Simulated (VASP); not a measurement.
Wanted: the native input for a VASP 6.6.1 run.

```
Task                   : single point
Functional             : PBE
Potentials or basis    : VASP PAW PBE potentials, release 64 (Si)
Cutoff                 : 520 eV
k mesh                 : 2 × 2 × 2
Occupations            : gaussian, width 0.05 eV
Spin                   : no spin polarisation
Dipole correction      : no
Further INCAR settings : LREAL = Auto; ALGO = Normal; EDIFF = 1e-06; NBANDS = 48
```

The structure of Si (a cell with a defect) lies in POSCAR:

```
Si
1.0
    0.0000000000      5.4300000000      5.4300000000
    5.4300000000      0.0000000000      5.4300000000
    5.4300000000      5.4300000000      0.0000000000
Si
17
Direct
   -0.0000701888     -0.0001698873      0.0000774489
    0.1245685973      0.1246506903      0.1244767323
    0.0030514698      0.0034253403      0.4967468528
    0.1246111032      0.1246802107      0.6262121560
    0.0032812548      0.4969079351      0.0028405754
    0.1247066097      0.6259418373      0.1246814500
    0.0033853589      0.4969262913      0.4969608878
    0.1318513855      0.6229631330      0.6226247229
    0.4968427814      0.0035334975      0.0027182989
    0.6260523807      0.1247188809      0.1246259999
    0.4968854951      0.0036141371      0.4969193677
    0.6226128656      0.1326447900      0.6224129190
    0.4969271697      0.4969250405      0.0031824039
    0.6230610787      0.6232014500      0.1308413657
    0.5004065380      0.5011291753      0.4994781901
    0.6232237317      0.6233463122      0.6231220360
    0.7503807287      0.7510999358      0.7494923725
```

One way to write it, as run:

INCAR

```
SYSTEM = Si
PREC = Accurate ; ENCUT = 520
EDIFF = 1E-6 ; ISMEAR = 0
SIGMA = 0.05 ; LREAL = Auto
LASPH = .TRUE. ; NELM = 80
ALGO = Normal ; ISIF = 2
LWAVE = .FALSE. ; LCHARG = .FALSE.
GGA = PE ; NBANDS = 48
```

KPOINTS

```
Automatic mesh
0
G
  2 2 2
  0 0 0
```

Potentials or basis: VASP PAW PBE potentials, release 64 (Si).

Run with:

```sh
$ cat potpaw_PBE.64/Si/POTCAR > POTCAR
$ mpirun -np 1 vasp_std > vasp.out
```

It gave:

```yaml
Pressure: 5.3 GPa
Largest_force: 0.026 eV/Å
Band_gap_on_the_k_mesh: zero (band 34 reaches 6.93 eV, above the bottom of band 35 at 6.67 eV)
```

Caveat: the k points lie up to 0.50 Å⁻¹ apart.

It took 4.8 min on 1 thread of Intel Xeon 6975P-C, with other jobs on the host, peak memory 0.47 GiB.
